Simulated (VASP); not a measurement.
# Na4TiO3 (C2) in VASP: single point with PBE

Aim: the single point of Na4TiO3 with PBE.

All numbers are computed with VASP 6.6.1; they aren't measurements. Logs are shortened: lines on timing, memory, paths and dates and some standing lists are left out, and cuts for length are marked.

**1. The cell of the first run**

It takes space group C2 (No. 5, monoclinic). Conventional cell: a = 5.511 Å, b = 5.404 Å, c = 7.458 Å, α = 90.00°, β = 95.98°, γ = 90.00°. Na (site symmetry 1) has 3 O at 2.12 to 2.81 Å and 3 Na at 2.64 to 2.72 Å within 2.9 Å. Na (site symmetry 1) has 5 O at 2.29 to 2.85 Å and 6 Na at 2.68 to 3.54 Å and 4 Ti at 3.00 to 3.31 Å within 3.6 Å. Within 2.6 Å of Ti (site symmetry 2) lie 4 O at 1.94 to 1.97 Å. O (site symmetry 1) has 2 Ti at 1.94 to 1.97 Å and 3 Na at 2.29 to 2.50 Å within 2.6 Å. O (site symmetry 2) has 6 Na at 2.12 to 2.31 Å within 2.8 Å.

**2. Single point, PBE (13.81 Å³/atom)**

File INCAR:

```
SYSTEM = Na4TiO3
PREC     = Accurate       ! precision mode
ENCUT    = 520            ! plane-wave cutoff, eV
EDIFF    = 1E-6           ! SCF threshold, eV
ISMEAR   = 0              ! smearing method
SIGMA    = 0.1            ! smearing width, eV
LREAL    = .FALSE.        ! projectors in reciprocal space
LASPH    = .TRUE.         ! aspherical terms in the spheres
NELM     = 80             ! most SCF steps
ALGO     = Normal         ! electronic algorithm
ISIF     = 2              ! what is computed and relaxed
LWAVE    = .FALSE.        ! write WAVECAR
LCHARG   = .FALSE.        ! write CHGCAR
GGA      = PE             ! functional
NBANDS   = 39             ! bands
```

File KPOINTS:

```
regular mesh
0
G
  8 8 4
  0 0 0
```

File POSCAR:

```
Na4TiO3
1.0
    2.7556315860     -2.7019149237      0.0213126662
    2.7556315860      2.7019149237      0.0213126662
   -0.8348125833      0.0000000000      7.4108507422
Na Ti O
4 1 3
Direct
    0.0332867541      0.3160157064      0.8913435839
    0.6839842936      0.9667132459      0.1086564161
    0.4927297137      0.6283757469      0.7073342645
    0.3716242531      0.5072702863      0.2926657355
    0.9570945110      0.0429054890      0.5000000000
    0.9687113538      0.5450113549      0.5418320276
    0.4549886451      0.0312886462      0.4581679724
    0.5371899186      0.4628100814      0.0000000000
```

Potentials or basis: VASP PAW PBE potentials, release 64 (Na_pv, Ti_sv, O).

Command:

```console
$ cat potpaw_PBE.64/Na_pv/POTCAR potpaw_PBE.64/Ti_sv/POTCAR potpaw_PBE.64/O/POTCAR > POTCAR
$ mpirun -np 1 vasp_std > vasp.out
```

OUTCAR:

```text
SYSTEM = Na4TiO3
   PREC = Accurate
   ENCUT = 520
   EDIFF = 1E-6
   ISMEAR = 0
   LREAL = .FALSE.
   LASPH = .TRUE.
   NELM = 80
   ISIF = 2
   GGA = PE

 ion  position               nearest neighbor table
   1  0.033  0.316  0.891-   8 2.12   8 2.18   2 2.64   3 2.68   3 2.72
   2  0.684  0.967  0.109-   8 2.12   8 2.18   1 2.64   4 2.68   4 2.72
   3  0.493  0.628  0.707-   6 2.29   6 2.30   8 2.31   1 2.68   1 2.72
   4  0.372  0.507  0.293-   7 2.29   7 2.30   8 2.31   2 2.68   2 2.72
   5  0.957  0.043  0.500-   6 1.94   7 1.94   7 1.97   6 1.97
   6  0.969  0.545  0.542-   5 1.94   5 1.97   3 2.29   3 2.30
   7  0.455  0.031  0.458-   5 1.94   5 1.97   4 2.29   4 2.30
   8  0.537  0.463  0.000-   2 2.12   1 2.12   2 2.18   1 2.18   4 2.31   3 2.31

  LATTYP: Found a base centered monoclinic cell.
 ALAT       =     5.5114280064
 B/A-ratio  =     0.9804772631
 C/A-ratio  =     1.3531379191
 COS(beta)  =    -0.1042506200

  Lattice vectors:

 A1 = (   2.7556315860,  -2.7019149237,   0.0213126662)
 A2 = (   2.7556315860,   2.7019149237,   0.0213126662)
 A3 = (  -0.8348125833,   0.0000000000,   7.4108507422)

Analysis of symmetry for initial positions (statically):
=====================================================================
 Subroutine PRICEL returns:
 Original cell was already a primitive cell.

 Routine SETGRP: Setting up the symmetry group for a
 base centered monoclinic supercell.

 Subroutine GETGRP returns: Found  2 space group operations
 (whereof  2 operations were pure point group operations)
 out of a pool of  4 trial point group operations.

The static configuration has the point symmetry C_2 .

Analysis of symmetry for dynamics (positions and initial velocities):
=====================================================================
 Subroutine PRICEL returns:
 Original cell was already a primitive cell.

 Routine SETGRP: Setting up the symmetry group for a
 base centered monoclinic supercell.

 Subroutine GETGRP returns: Found  2 space group operations
 (whereof  2 operations were pure point group operations)
 out of a pool of  4 trial point group operations.

The dynamic configuration has the point symmetry C_2 .

 Subroutine INISYM returns: Found  2 space group operations
 (whereof  2 operations are pure point group operations),
 and found     1 'primitive' translations

----------------------------------------------------------------------------------------

                                     Primitive cell

  volume of cell :     110.4509

  direct lattice vectors                    reciprocal lattice vectors
     2.755631586 -2.701914924  0.021312666     0.181288661 -0.185053939  0.020421684
     2.755631586  2.701914924  0.021312666     0.181288661  0.185053939  0.020421684
    -0.834812583  0.000000000  7.410850742    -0.001042726  0.000000000  0.134819814

  length of vectors
     3.859313919  3.859313919  7.457722224     0.259860701  0.259860701  0.134823846

  position of ions in fractional coordinates (direct lattice)
     0.033286754  0.316015706  0.891343584
     0.683984294  0.966713246  0.108656416
     0.492729714  0.628375747  0.707334264
     0.371624253  0.507270286  0.292665736
     0.957094511  0.042905489  0.500000000
     0.968711354  0.545011355  0.541832028
     0.454988645  0.031288646  0.458167972
     0.537189919  0.462810081  1.000000000

  ion indices of the primitive-cell ions
   primitive index   ion index
                 1           1
                 2           2
                 3           3
                 4           4
                 5           5
                 6           6
                 7           7
                 8           8

----------------------------------------------------------------------------------------

 KPOINTS: regular mesh

Automatic generation of k-mesh.
 Grid dimensions read from file:
 generate k-points for:    8    8    4

 Generating k-lattice:

  Cartesian coordinates                     Fractional coordinates (reciprocal lattice)
     0.022661083 -0.023131742  0.002552711     0.125000000  0.000000000 -0.000000000
     0.022661083  0.023131742  0.002552711     0.000000000  0.125000000 -0.000000000
    -0.000260682  0.000000000  0.033704954    -0.000000000 -0.000000000  0.250000000

  Length of vectors
     0.032482588  0.032482588  0.033705962

  Shift w.r.t. Gamma in fractional coordinates (k-lattice)
     0.000000000  0.000000000  0.000000000

 Subroutine IBZKPT returns following result:
 ===========================================

 Found     78 irreducible k-points:

 Following reciprocal coordinates:
            Coordinates               Weight
  0.000000  0.000000  0.000000      1.000000
  0.125000 -0.000000  0.000000      4.000000
  0.250000 -0.000000  0.000000      4.000000
  0.375000 -0.000000  0.000000      4.000000
  0.500000 -0.000000  0.000000      2.000000
  0.125000  0.125000  0.000000      2.000000
[... 16 lines left out ...]
  0.125000 -0.000000  0.250000      4.000000
  0.250000 -0.000000  0.250000      4.000000
 [... further k-points ...]
   k-points           NKPTS =     78   k-points in BZ     NKDIM =     78   number of bands    NBANDS=     39
   number of dos      NEDOS =    301   number of ions     NIONS =      8
   total plane-waves  NPLWV =  50400
   dimension x,y,z NGX =    30 NGY =   30 NGZ =   56
   dimension x,y,z NGXF=    60 NGYF=   60 NGZF=  112
   ions per type =               4   1   3
   NGX,Y,Z   is equivalent  to a cutoff of  12.92, 12.92, 12.48 a.u.
   NGXF,Y,Z  is equivalent  to a cutoff of  25.85, 25.85, 24.97 a.u.
 SYSTEM =  Na4TiO3
   PREC   = accura    normal or accurate (medium, high low for compatibility)
   ISTART =      0    job   : 0-new  1-cont  2-samecut
   ICHARG =      2    charge: 1-file 2-atom 10-const
   ISPIN  =      1    spin polarized calculation?
   LNONCOLLINEAR =      F non collinear calculations
   LSORBIT =      F    spin-orbit coupling
   LASPH  =      T    aspherical Exc in radial PAW
   ENCUT  =  520.0 eV  38.22 Ry    6.18 a.u.   7.18  7.18 13.87*2*pi/ulx,y,z
   NELM   =     80;   NELMIN=  2; NELMDL= -5     # of ELM steps
   EDIFF  = 0.1E-05   stopping-criterion for ELM
   LREAL  =      F    real-space projection
   EDIFFG = 0.1E-04   stopping-criterion for IOM
   NSW    =      0    number of steps for IOM
   IBRION =     -1    ionic relax: 0-MD 1-quasi-New 2-CG
   NFREE  =      0    steps in history (QN), initial steepest desc. (CG)
   ISIF   =      2    stress and relaxation
   ISYM   =      2    0-nonsym 1-usesym 2-fastsym
   POTIM  = 0.5000    time-step for ionic-motion
   TEBEG  =    0.0;   TEEND  =   0.0 temperature during run
   PSTRESS=    0.0 pullay stress
   NELECT =      58.0000    total number of electrons
   NUPDOWN=      -1.0000    fix difference up-down
   EMIN   =  10.00;   EMAX   =-10.00  energy-range for DOS
   EFERMI =   0.00;   METHOD = LEGACY
   ISMEAR =     0;   SIGMA  =   0.10  broadening in eV -4-tet -1-fermi 0-gaus
   EFERMI_NEDOS =   21; number of points for ismear=-14 and -15
   IALGO  =     38    algorithm
   IMIX   =      4    mixing-type and parameters
     AMIX     =   0.40;   BMIX     =  1.00
     AMIX_MAG =   1.60;   BMIX_MAG =  1.00
  volume/ion in A,a.u.               =      13.81        93.17
  Fermi-wavevector in a.u.,A,eV,Ry     =   1.320772  2.495897 23.734523  1.744438
  Thomas-Fermi vector in A             =   2.450574
   LORBIT       =      0    0 simple, 1 ext, 2 COOP (PROOUT), +10 PAW based schemes
   GGA     = PE    functional components
   LHFCALC =     F    Hartree Fock is set to
   AEXX    =    0.0000 exact exchange contribution
   IVDW    =     0    specifies the selected vdW correction
   LEPSILON=     F    determine dielectric tensor
   LRPA    =     F    only Hartree local field effects (RPA)
 non-spin polarized calculation
 Gauss-broadening in eV      SIGMA  =   0.10
  energy-cutoff  :      520.00
  volume of cell :      110.45
 maximum number of plane-waves:      2986
 NGX is ok and might be reduce to    30

 number of electron      57.9999993 magnetization

 Free energy of the ion-electron system (eV)
  ---------------------------------------------------
  ext. energy  EPLUGINS =         0.00000000
  ---------------------------------------------------
  free energy    TOTEN  =       -39.72234082 eV

  energy without entropy =      -39.72187343  energy(sigma->0) =      -39.72210712

 E-fermi :   3.8107     XC(G=0):  -9.4682

 val. band max:        3.7348889001   @ k =   0.5000   0.5000   0.5000
 cond. band min:       3.8577169184   @ k =  -0.0000  -0.0000   0.5000
 fundamental gap:      0.1228280183
 Fermi energy:         3.8106608578

 k-point     1 :       0.0000    0.0000    0.0000
  band No.  band energies     occupation
      1     -53.8505      2.00000
      2     -30.2793      2.00000
      3     -30.2572      2.00000
      4     -29.8632      2.00000
      5     -20.2490      2.00000
      6     -20.1801      2.00000
[... 31 lines left out ...]
     38      11.8838      0.00000
     39      12.0356      0.00000

 k-point     2 :       0.1250   -0.0000    0.0000
  band No.  band energies     occupation
      1     -53.8502      2.00000
      2     -30.2873      2.00000
      3     -30.2617      2.00000
      4     -29.8626      2.00000
      5     -20.2528      2.00000
      6     -20.1982      2.00000
[... 31 lines left out ...]
     38      11.4376      0.00000
     39      12.1584      0.00000

 k-point     3 :       0.2500   -0.0000    0.0000
  band No.  band energies     occupation
      1     -53.8495      2.00000
      2     -30.3147      2.00000
      3     -30.2643      2.00000
      4     -29.8612      2.00000
      5     -20.2691      2.00000
      6     -20.2115      2.00000
[... 832 lines left out ...]
 k-point    23 :       0.1250   -0.0000    0.2500
  band No.  band energies     occupation
      1     -53.8502      2.00000
      2     -30.2873      2.00000
      3     -30.2617      2.00000
      4     -29.8626      2.00000
      5     -20.2537      2.00000
      6     -20.1996      2.00000
[... 31 lines left out ...]
     38      11.2993      0.00000
     39      11.9807      0.00000

 k-point    24 :       0.2500   -0.0000    0.2500
  band No.  band energies     occupation
      1     -53.8495      2.00000
      2     -30.3147      2.00000
      3     -30.2643      2.00000
      4     -29.8612      2.00000
      5     -20.2650      2.00000
      6     -20.2197      2.00000
[... 31 lines left out ...]
     38      10.9105      0.00000
     39      11.7833      0.00000

 [... further k-points ...]

------------------------ aborting loop because EDIFF is reached ----------------------------------------

  FORCE on cell =-STRESS in cart. coord.  units (eV):
  Direction    XX          YY          ZZ          XY          YZ          ZX
  --------------------------------------------------------------------------------------
  -------------------------------------------------------------------------------------
  Total        5.3001942      5.2497660      5.0327173      0.0000000      0.0000000      0.0220006
  in kB       76.8835221     76.1520214     73.0035579      0.0000000      0.0000000      0.3191366
  external PRESSURE =      75.3463671 kB  Pullay stress =       0.0000000 kB

 VOLUME and BASIS-vectors are now :
 -----------------------------------------------------------------------------
  energy-cutoff  :      520.00
  volume of cell :      110.45
      direct lattice vectors                 reciprocal lattice vectors
     2.755631586 -2.701914924  0.021312666     0.181288661 -0.185053939  0.020421684
     2.755631586  2.701914924  0.021312666     0.181288661  0.185053939  0.020421684
    -0.834812583  0.000000000  7.410850742    -0.001042726  0.000000000  0.134819814

 POSITION                                       TOTAL-FORCE (eV/Angst)
 -----------------------------------------------------------------------------------
      0.21844      0.76391      6.61306        -0.019004     -0.004341     -0.029137
      4.45801      0.76391      0.84042         0.019004     -0.004341      0.029137
      2.49886      0.36650      5.26584         0.003093      0.007470     -0.009744
      2.17759      0.36650      2.18763        -0.003093      0.007470      0.009744
      2.33823     -2.47006      3.72674         0.000000     -0.006645     -0.000000
      3.71893     -1.14480      4.04770         0.000564      0.000127      0.007757
      0.95752     -1.14480      3.40578        -0.000564      0.000127     -0.007757
      2.75563     -0.20097      0.02131         0.000000      0.000134     -0.000000
 -----------------------------------------------------------------------------------
    total drift:                                0.000000      0.002264     -0.000000

  FREE ENERGIE OF THE ION-ELECTRON SYSTEM (eV)
  ---------------------------------------------------
  free  energy   TOTEN  =       -39.7223408159 eV

  energy  without entropy=      -39.7218734282  energy(sigma->0) =      -39.72210712
```

Wall time 3.3 min (1 thread of AMD EPYC 9R45 (Zen 5), shared host); peak memory 0.36 GiB.

What came out:

- Free energy: -39.7223 eV
- Pressure: 7.5 GPa
- Largest force: 0.035 eV/Å
- Band gap on the k mesh: 0.12 eV (least direct gap 0.42 eV)

Forces in eV/Å, atoms in the order of the input:
```
Na  -0.019 -0.004 -0.029
Na   0.019 -0.004  0.029
Na   0.003  0.007 -0.010
Na  -0.003  0.007  0.010
Ti   0.000 -0.007  0.000
O    0.001  0.000  0.008
O   -0.001  0.000 -0.008
O    0.000  0.000  0.000
```

Stress tensor (GPa, compression positive):
```
7.69 0.00 0.03
0.00 7.62 0.00
0.03 0.00 7.30
```

Caveat: the cell stands under pressure.
